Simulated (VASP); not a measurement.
Set up this calculation in VASP 6.6.1, as the native input.

* Task: relaxation of shape and atoms at fixed volume
* Functional: PBE
* Dispersion: D3(BJ)
* Potentials or basis: VASP PAW PBE potentials, release 64 (Sn_d, O)
* Cutoff: 600 eV
* k mesh: 12 × 12 × 6
* Occupations: gaussian, width 0.02 eV
* Spin: no spin polarisation
* Dipole correction: no
* Further INCAR settings: ALGO = Normal; EDIFF = 1e-06; IBRION = 2; EDIFFG = -0.01; NSW = 50; ISIF = 4

The structure of SnO2 lies in POSCAR:

```
SnO2
1.0
    3.1695890558      0.0000000000      0.0000000000
   -1.5847945279      2.7449446419      0.0000000000
    0.0000000000      0.0000000000      4.3051582041
Sn O
1 2
Direct
    0.0000000000      0.0000000000      0.5000000000
    0.3333333333      0.6666666667      0.7317371701
    0.6666666667      0.3333333333      0.2682628299
```

One way to write it, as run:

INCAR

```
SYSTEM = SnO2
ALGO = Normal
EDIFF = 1E-6
EDIFFG = -0.01
ENCUT = 600
GGA = PE
IBRION = 2
ISIF = 4
ISMEAR = 0
IVDW = 12
LASPH = .TRUE.
LCHARG = .FALSE.
LREAL = .FALSE.
LWAVE = .FALSE.
NELM = 60
NSW = 50
PREC = Accurate
SIGMA = 0.02
```

KPOINTS

```
k-points
0
G
  12 12 6
  0 0 0
```

Potentials or basis: VASP PAW PBE potentials, release 64 (Sn_d, O).

Launch:

```sh
$ cat potpaw_PBE.64/Sn_d/POTCAR potpaw_PBE.64/O/POTCAR > POTCAR
$ mpirun -np 1 vasp_std > vasp.out
```

It gave:

| Item | Value |
| --- | --- |
| Energy gained by relaxing | 6.9 meV/atom |
| Ionic steps | 6 |
| Pressure after relaxing | 4.5 GPa |
| Band gap on the k mesh | 1.52 eV |
| Dispersion energy per atom | -0.211 eV |

Caveat: spin-orbit coupling is left out, which moves the levels of the heavy elements.

It took 3.1 min on 1 thread of Oxide Virtual Turin-like Processor, with other jobs on the host, peak memory 0.2 GiB.
